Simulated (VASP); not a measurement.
Runs of VASP 6.6.1 on SiC. The structure is that of space group F-43m (No. 216), or close to it. The cells are those of the table. 

| cell | gap on the mesh (eV) | pressure (GPa) |
| --- | --- | --- |
| a = 3.128 Å, angles 60.0°, 2 atoms | 1.40 | -6.1 |
| a = 3.066 Å, angles 60.0°, 2 atoms | 1.34 | 6.7 |
| a = 3.001 Å, angles 60.0°, 2 atoms | 1.28 | (c) |
| a = 3.097 Å, angles 60.0°, 2 atoms | 1.37 | -0.2 |
| a = 3.034 Å, angles 60.0°, 2 atoms | 1.31 | (b) |
| a = 3.158 Å, angles 60.0°, 2 atoms | 1.42 | (a) |
| a = 3.187 Å, angles 60.0°, 2 atoms | 1.44 | -15.6 |

Alike in all rows: level PBE; potentials or basis VASP PAW PBE potentials, release 64 (Si, C); no spin polarisation; k mesh 10 × 10 × 10; cutoff (eV) 600.

Problem. Estimate the missing entries.

Solution. (a) -11.2; (b) 14.6; (c) 23.8.

Caveats: the cell stands under tension (at least some runs); the cell stands under pressure (at least some runs).

A k mesh can miss the band edges.

Run times: 7 timed runs behind this (PBE single point; inputs of 2 atoms) took 4.7 to 18 s of wall time each (median 8.6 s), on one MPI rank of Intel Xeon 8481C. Launch command: `mpirun -np 1 vasp_std > vasp.out`. The hosts were shared with other jobs, which can slow a run.
